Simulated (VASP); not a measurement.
# Li3ZrN (P1) in VASP: notebook

The runs below take Li3ZrN through single point, relaxation of cell and atoms, with PBE.

Program: VASP 6.6.1. These are calculated values, not measurements. Logs are shortened: lines on timing, memory, paths and dates and some standing lists are left out, and cuts for length are marked.

## Step 1: The cell of the first run

The typed cell holds 10 atoms: a = 3.718 Å, b = 4.324 Å, c = 8.424 Å, α = 86.54°, β = 77.43°, γ = 89.38°.

## Step 2: Single point, PBE

File INCAR:

```
SYSTEM = Li3ZrN
ALGO = Normal ; EDIFF = 1E-6
ENCUT = 520 ; GGA = PE
ISIF = 2 ; ISMEAR = 0
LASPH = .TRUE. ; LCHARG = .FALSE.
LREAL = .FALSE. ; LWAVE = .FALSE.
NBANDS = 37 ; NELM = 80
PREC = Accurate ; SIGMA = 0.1
```

File KPOINTS:

```
k-points
0
G
  6 4 2
  0 0 0
```

File POSCAR:

```
Li3ZrN
1.0
    3.7176296387      0.0000000000      0.0000000000
    0.0470647464      4.3241733066      0.0000000000
    1.8333697530      0.4880468385      8.2078917287
Li Zr N
6 2 2
Direct
    0.4252635473      0.4703610544      0.9410238191
    0.6294102213      0.4393165181      0.5585602179
    0.7944207318      0.4412358047      0.3127755464
    0.0350550746      0.4551868956      0.7558652838
    0.3616060493      0.4543914390      0.1864329660
    0.5555368035      0.9547388600      0.7502067112
    0.8836620499      0.9698633781      0.0785025694
    0.2139626238      0.9328518014      0.4256499448
    0.2196397735      0.4263724440      0.4344641273
    0.8814431249      0.4556818050      0.0565188140
```

Potentials or basis: VASP PAW PBE potentials, release 64 (Li_sv, Zr_sv, N).

The run is started by

```sh
> cat potpaw_PBE.64/Li_sv/POTCAR potpaw_PBE.64/Zr_sv/POTCAR potpaw_PBE.64/N/POTCAR > POTCAR
> mpirun -np 1 vasp_std > vasp.out
```

OUTCAR:

```text
SYSTEM = Li3ZrN
   EDIFF = 1E-6
   ENCUT = 520
   GGA = PE
   ISIF = 2
   ISMEAR = 0
   LASPH = .TRUE.
   LREAL = .FALSE.
   NELM = 80
   PREC = Accurate

 ion  position               nearest neighbor table
   1  0.425  0.470  0.941-   5 2.03  10 2.04  10 2.13   4 2.35   4 2.46   6 2.55   7 2.98   7 3.04
                             7 3.07   7 3.19
   2  0.629  0.439  0.559-   3 2.03   9 2.03   4 2.46   4 2.48   6 2.55   8 2.93   8 3.05   8 3.09
                             8 3.15
   3  0.794  0.441  0.313-   2 2.03   9 2.06  10 2.11   5 2.11   5 2.14   9 2.16   7 2.89   7 2.90
                             8 2.91   8 2.97   8 3.05   8 3.06
   4  0.035  0.455  0.756-   1 2.35   1 2.46   2 2.46   2 2.48
   5  0.362  0.454  0.186-  10 2.00   1 2.03   9 2.04   3 2.11   3 2.14   7 2.89   8 2.91   8 2.94
                             7 2.94   7 3.05   7 3.06
   6  0.556  0.955  0.750-   1 2.55   2 2.55
   7  0.884  0.970  0.079-  10 2.10  10 2.24   3 2.89   5 2.89   3 2.90   5 2.94   1 2.98   1 3.04
                             5 3.05   5 3.06   1 3.07   1 3.19   8 3.40   8 3.40
   8  0.214  0.933  0.426-   9 2.14   9 2.19   5 2.91   3 2.91   2 2.93   5 2.94   3 2.97   2 3.05
                             3 3.05   3 3.06   2 3.09   2 3.15   7 3.40   7 3.40
   9  0.220  0.426  0.434-   2 2.03   5 2.04   3 2.06   8 2.14   3 2.16   8 2.19
  10  0.881  0.456  0.057-   5 2.00   1 2.04   7 2.10   3 2.11   1 2.13   7 2.24

  LATTYP: Found a triclinic cell.
 ALAT       =     8.4243053718
 B/A-ratio  =     0.4412980625
 C/A-ratio  =     0.5133277151
 COS(alpha) =     0.0108834581
 COS(beta)  =     0.0602983052
 COS(gamma) =     0.2176285963

  Lattice vectors:

 A1 = (   1.8333697530,   0.4880468385,   8.2078917287)
 A2 = (   3.7176296387,   0.0000000000,   0.0000000000)
 A3 = (   0.0470647464,   4.3241733066,   0.0000000000)

Analysis of symmetry for initial positions (statically):
=====================================================================
 Subroutine PRICEL returns:
 Original cell was already a primitive cell.

 Routine SETGRP: Setting up the symmetry group for a
 triclinic supercell.

 Subroutine GETGRP returns: Found  1 space group operations
 (whereof  1 operations were pure point group operations)
 out of a pool of  2 trial point group operations.

The static configuration has the point symmetry C_1 .

Analysis of symmetry for dynamics (positions and initial velocities):
=====================================================================
 Subroutine PRICEL returns:
 Original cell was already a primitive cell.
[... 133 lines left out ...]
   TEBEG  =    0.0;   TEEND  =   0.0 temperature during run
   PSTRESS=    0.0 pullay stress
   NELECT =      52.0000    total number of electrons
   NUPDOWN=      -1.0000    fix difference up-down
   EMIN   =  10.00;   EMAX   =-10.00  energy-range for DOS
   EFERMI =   0.00;   METHOD = LEGACY
   ISMEAR =     0;   SIGMA  =   0.10  broadening in eV -4-tet -1-fermi 0-gaus
   EFERMI_NEDOS =   21; number of points for ismear=-14 and -15
   IALGO  =     38    algorithm
   IMIX   =      4    mixing-type and parameters
     AMIX     =   0.40;   BMIX     =  1.00
     AMIX_MAG =   1.60;   BMIX_MAG =  1.00
  volume/ion in A,a.u.               =      13.19        89.04
  Fermi-wavevector in a.u.,A,eV,Ry     =   1.200261  2.268164 19.600911  1.440626
  Thomas-Fermi vector in A             =   2.336102
   LORBIT       =      0    0 simple, 1 ext, 2 COOP (PROOUT), +10 PAW based schemes
   GGA     = PE    functional components
   LHFCALC =     F    Hartree Fock is set to
   AEXX    =    0.0000 exact exchange contribution
   IVDW    =     0    specifies the selected vdW correction
   LEPSILON=     F    determine dielectric tensor
   LRPA    =     F    only Hartree local field effects (RPA)
 non-spin polarized calculation
 Gauss-broadening in eV      SIGMA  =   0.10
  energy-cutoff  :      520.00
  volume of cell :      131.95
 maximum number of plane-waves:      3570
   NGX = 13   NGY = 17   NGZ = 31

 number of electron      51.9999999 magnetization

 Free energy of the ion-electron system (eV)
  ---------------------------------------------------
  ext. energy  EPLUGINS =         0.00000000
  ---------------------------------------------------
  free energy    TOTEN  =       -48.63656089 eV

  energy without entropy =      -48.61319610  energy(sigma->0) =      -48.62487850

 E-fermi :   4.9851     XC(G=0):  -9.7025

 val. band max:        4.9797554614   @ k =   0.5000   0.2500   0.0000
 cond. band min:       5.0503929236   @ k =   0.3333   0.0000   0.0000
 fundamental gap:      0.0706374622
 Fermi energy:         4.9850504510

 k-point     1 :       0.0000    0.0000    0.0000
  band No.  band energies     occupation
      1     -43.7496      2.00000
      2     -43.7131      2.00000
      3     -41.4394      2.00000
      4     -40.8461      2.00000
      5     -40.7487      2.00000
      6     -40.7309      2.00000
[... 949 lines left out ...]
     36       9.8280      0.00000
     37      10.4573      0.00000

 [... further k-points ...]

------------------------ aborting loop because EDIFF is reached ----------------------------------------

  FORCE on cell =-STRESS in cart. coord.  units (eV):
  Direction    XX          YY          ZZ          XY          YZ          ZX
  --------------------------------------------------------------------------------------
  -------------------------------------------------------------------------------------
  Total       -0.0190531      3.3441285      3.8590188     -0.5056554     -0.5633915     -0.0457058
  in kB       -0.2313529     40.6062329     46.8583120     -6.1399440     -6.8410073     -0.5549850
  external PRESSURE =      29.0777307 kB  Pullay stress =       0.0000000 kB

 VOLUME and BASIS-vectors are now :
 -----------------------------------------------------------------------------
  energy-cutoff  :      520.00
  volume of cell :      131.95
      direct lattice vectors                 reciprocal lattice vectors
     3.717629639  0.000000000  0.000000000     0.268988602 -0.002927700 -0.059909015
     0.047064746  4.324173307  0.000000000     0.000000000  0.231258076 -0.013750763
     1.833369753  0.488046839  8.207891729     0.000000000  0.000000000  0.121833966

 POSITION                                       TOTAL-FORCE (eV/Angst)
 -----------------------------------------------------------------------------------
      3.32835      2.49319      7.72382         0.194855     -0.034618      0.080569
      3.38464      2.17228      4.58460         0.168371     -0.071614     -0.031601
      3.54756      2.06063      2.56723        -0.113237     -0.024522     -0.064885
      1.53753      2.33720      6.20406        -0.044165     -0.019569      0.047735
      1.70750      2.05586      1.53022        -0.349476      0.049185      0.080849
      3.48562      4.49459      6.15762        -0.035118     -0.012009     -0.001202
      3.47470      4.23217      0.64434        -0.131777     -0.487404     -0.031258
      1.61971      4.24155      3.49369         0.158269     -0.075972     -0.379426
      1.63314      2.05575      3.56603        -0.164408      0.185089      0.373899
      3.40195      1.99803      0.46390         0.316687      0.491434     -0.074679
 -----------------------------------------------------------------------------------
    total drift:                                0.000258      0.000495     -0.000284

  FREE ENERGIE OF THE ION-ELECTRON SYSTEM (eV)
  ---------------------------------------------------
  free  energy   TOTEN  =       -48.6365608936 eV

  energy  without entropy=      -48.6131960982  energy(sigma->0) =      -48.62487850
```

OSZICAR:

```text
N       E                     dE             d eps       ncg     rms          rms(c)
DAV:   1     0.481487874370E+03    0.48149E+03   -0.24098E+04  2072   0.150E+03
DAV:   2     0.530847161730E+01   -0.47618E+03   -0.45465E+03  2305   0.427E+02
DAV:   3    -0.509649477043E+02   -0.56273E+02   -0.55426E+02  3152   0.110E+02
DAV:   4    -0.584499426162E+02   -0.74850E+01   -0.74174E+01  3240   0.409E+01
DAV:   5    -0.591118045058E+02   -0.66186E+00   -0.66159E+00  3211   0.976E+00    0.242E+01
DAV:   6    -0.489399203843E+02    0.10172E+02   -0.45630E+01  2709   0.267E+01    0.924E+00
DAV:   7    -0.487535717533E+02    0.18635E+00   -0.66931E+00  2827   0.907E+00    0.599E+00
DAV:   8    -0.486409464523E+02    0.11263E+00   -0.11603E+00  2683   0.454E+00    0.117E+00
DAV:   9    -0.486374627882E+02    0.34837E-02   -0.16603E-01  3214   0.167E+00    0.714E-01
DAV:  10    -0.486376561169E+02   -0.19333E-03   -0.70998E-02  2736   0.101E+00    0.517E-01
DAV:  11    -0.486365591244E+02    0.10970E-02   -0.21142E-02  2944   0.614E-01    0.253E-01
DAV:  12    -0.486365942874E+02   -0.35163E-04   -0.24015E-03  2472   0.264E-01    0.770E-02
DAV:  13    -0.486365583599E+02    0.35927E-04   -0.20974E-04  3035   0.697E-02    0.243E-02
DAV:  14    -0.486365612613E+02   -0.29014E-05   -0.25437E-05  3240   0.270E-02    0.645E-03
DAV:  15    -0.486365608936E+02    0.36774E-06   -0.27029E-06  2019   0.105E-02
   1 F= -.48636561E+02 E0= -.48624878E+02  d E =-.233648E-01
```

stdout:

```text
POSCAR found type information on POSCAR LiZrN
 POSCAR found :  3 types and      10 ions
 scaLAPACK will be used
 LDA part: xc-table for (Slater+PW92), standard interpolation
 POSCAR, INCAR and KPOINTS ok, starting setup
 FFT: planning ... GRIDC
 FFT: planning ... GRID_SOFT
 FFT: planning ... GRID
 WAVECAR not read
 entering main loop
```

It took 68 s on 1 thread of Intel Xeon 6975P-C (Granite Rapids), shared host; peak memory 0.28 GiB.

What came out:

| Property | Result |
| --- | --- |
| Free energy | -48.6366 eV |
| Largest force | 0.589 eV/Å |
| Band gap on the k mesh | zero (bands 26 and 27 overlap by 0.55 eV) |

Forces in eV/Å, atoms in the order of the input:
```
Li   0.195 -0.035  0.081
Li   0.168 -0.072 -0.032
Li  -0.113 -0.025 -0.065
Li  -0.044 -0.020  0.048
Li  -0.349  0.049  0.081
Li  -0.035 -0.012 -0.001
Zr  -0.132 -0.487 -0.031
Zr   0.158 -0.076 -0.379
N   -0.164  0.185  0.374
N    0.317  0.491 -0.075
```

Caveat: the k points lie up to 0.38 Å⁻¹ apart, too coarse for converged energies and pressures of a metal; the cutoff is under 1.25 times the usual one of these potentials, so pressure, stress and relaxed cells hold a basis-set (Pulay) error.

## Step 3: Relaxation of cell and atoms, PBE

File INCAR:

```
  ALGO = Normal
  EDIFF = 1E-6
  EDIFFG = -0.04
  ENCUT = 600
  GGA = PE
  IBRION = 2
  ISIF = 3
  ISMEAR = 0
  LASPH = T
  LCHARG = F
  LREAL = F
  LWAVE = F
  NELM = 60
  NSW = 90
  PREC = Accurate
  SIGMA = 0.1
```

File KPOINTS:

```
k-points
0
Gamma
  6 4 2
```

POSCAR is that of step 2.

Potentials or basis: VASP PAW PBE potentials, release 64 (Li_sv, Zr_sv, N).

The run is started by

```sh
> cat potpaw_PBE.64/Li_sv/POTCAR potpaw_PBE.64/Zr_sv/POTCAR potpaw_PBE.64/N/POTCAR > POTCAR
> mpirun -np 1 vasp_std > vasp.out
```

Run time: 16 min. Hardware: 1 thread of Intel Xeon 6975P-C (Granite Rapids), shared host; peak memory 0.35 GiB.

It converged, with:

| Quantity | Value |
| --- | --- |
| Free energy | -48.9854 eV |
| Relaxed volume | 14.46 Å³/atom |
| Relaxed cell | a = 3.588 Å, b = 4.337 Å, c = 9.468 Å, α = 89.36°, β = 78.99°, γ = 89.99° |
| Space group after relaxing (to 0.1 Å) | Cm (No. 8) |
| Energy gained by relaxing | 34.4 meV/atom |
| Ionic steps | 17 |
| Pressure after relaxing | 0.0 GPa |
| Largest force after relaxing | 0.031 eV/Å |
| Band gap on the k mesh | zero (bands 26 and 27 overlap by 0.43 eV) |

Forces in eV/Å, atoms in the order of the input:
```
Li  -0.010 -0.009 -0.018
Li  -0.010  0.018  0.009
Li   0.003  0.007  0.006
Li  -0.018 -0.003  0.019
Li  -0.001  0.005  0.005
Li   0.015 -0.003 -0.004
Zr   0.000 -0.001  0.022
Zr   0.001  0.008 -0.011
N    0.012  0.008 -0.027
N    0.009 -0.030 -0.001
```

The path:
| step | energy change (eV) | largest force (eV/Å) | pressure (GPa) | volume (Å³) |
| --- | --- | --- | --- | --- |
| 1 | 0.0000 | 0.5897 | 2.82 | 131.95 |
| 2 | -0.1061 | 0.3189 | -0.46 | 136.42 |
| 3 | -0.1100 | 0.2929 | -1.16 | 137.52 |
| 4 | -0.1777 | 0.2415 | -0.47 | 137.63 |
| 5 | -0.2018 | 0.3560 | 0.38 | 137.69 |
| 6 | -0.2375 | 0.3506 | 0.18 | 138.56 |
| 7 | -0.2822 | 0.4121 | -0.10 | 140.70 |
| 8 | -0.3123 | 0.1753 | 0.24 | 141.05 |
| 9 | -0.3199 | 0.1658 | 0.54 | 141.32 |
| 10 | -0.3297 | 0.1216 | -0.51 | 143.71 |
| 11 | -0.3298 | 0.1252 | -0.42 | 143.49 |
| 12 | -0.3384 | 0.0939 | 0.02 | 143.89 |
| 13 | -0.3385 | 0.0947 | 0.06 | 143.94 |
| 14 | -0.3414 | 0.0594 | 0.02 | 144.22 |
| 15 | -0.3431 | 0.0651 | -0.03 | 144.59 |
| 16 | -0.3431 | 0.0721 | -0.04 | 144.65 |
| 17 | -0.3443 | 0.0314 | 0.03 | 144.63 |

Final structure:
```cif
data_structure
_symmetry_space_group_name_H-M 'P 1'
_symmetry_Int_Tables_number 1
_cell_length_a 3.5880
_cell_length_b 4.3374
_cell_length_c 9.4682
_cell_angle_alpha 89.360
_cell_angle_beta 78.993
_cell_angle_gamma 89.985
_cell_volume 144.63
loop_
_atom_site_label
_atom_site_type_symbol
_atom_site_fract_x
_atom_site_fract_y
_atom_site_fract_z
_atom_site_occupancy
Li1 Li 0.44601 0.45614 0.95913 1
Li2 Li 0.65584 0.44330 0.54268 1
Li3 Li 0.76952 0.44729 0.31099 1
Li4 Li 0.04640 0.45200 0.76015 1
Li5 Li 0.33032 0.45135 0.18736 1
Li6 Li 0.54873 0.95109 0.74786 1
Zr1 Zr 0.87675 0.95369 0.09362 1
Zr2 Zr 0.22499 0.94541 0.40275 1
N1 N 0.21584 0.44447 0.41906 1
N2 N 0.88560 0.45526 0.07640 1
```

Levels at points of the mesh, in eV from the Fermi level:
```csv
k point,band 23,band 24,band 25,band 26,band 27,band 28,band 29,band 30
"(0.00, 0.00, 0.00)",-1.65,-1.39,-1.09,-0.27,0.28,1.11,1.27,2.14
"(0.50, 0.00, 0.00)",-1.25,-1.13,-0.40,-0.38,-0.31,0.23,1.60,1.85
"(0.00, 0.50, 0.00)",-2.59,-1.56,-1.02,-0.91,0.11,1.06,1.51,2.93
"(0.50, 0.50, 0.00)",-0.99,-0.89,-0.24,-0.07,-0.03,0.36,2.55,2.86
"(0.00, 0.00, 0.50)",-1.70,-1.40,-1.16,-0.18,0.41,1.23,1.59,1.68
"(0.50, 0.00, 0.50)",-1.25,-1.13,-0.40,-0.38,-0.30,0.23,1.60,1.83
"(0.00, 0.50, 0.50)",-2.43,-1.99,-0.94,-0.60,0.57,1.08,1.50,2.17
"(0.50, 0.50, 0.50)",-0.99,-0.90,-0.24,-0.07,-0.03,0.37,2.55,2.85
```

Caveat: the k points lie up to 0.36 Å⁻¹ apart in the final cell; the cutoff is under 1.25 times the usual one of these potentials, so pressure, stress and relaxed cells hold a basis-set (Pulay) error.

The gap in the log of VASP goes by the Fermi energy; the results here count the filled bands.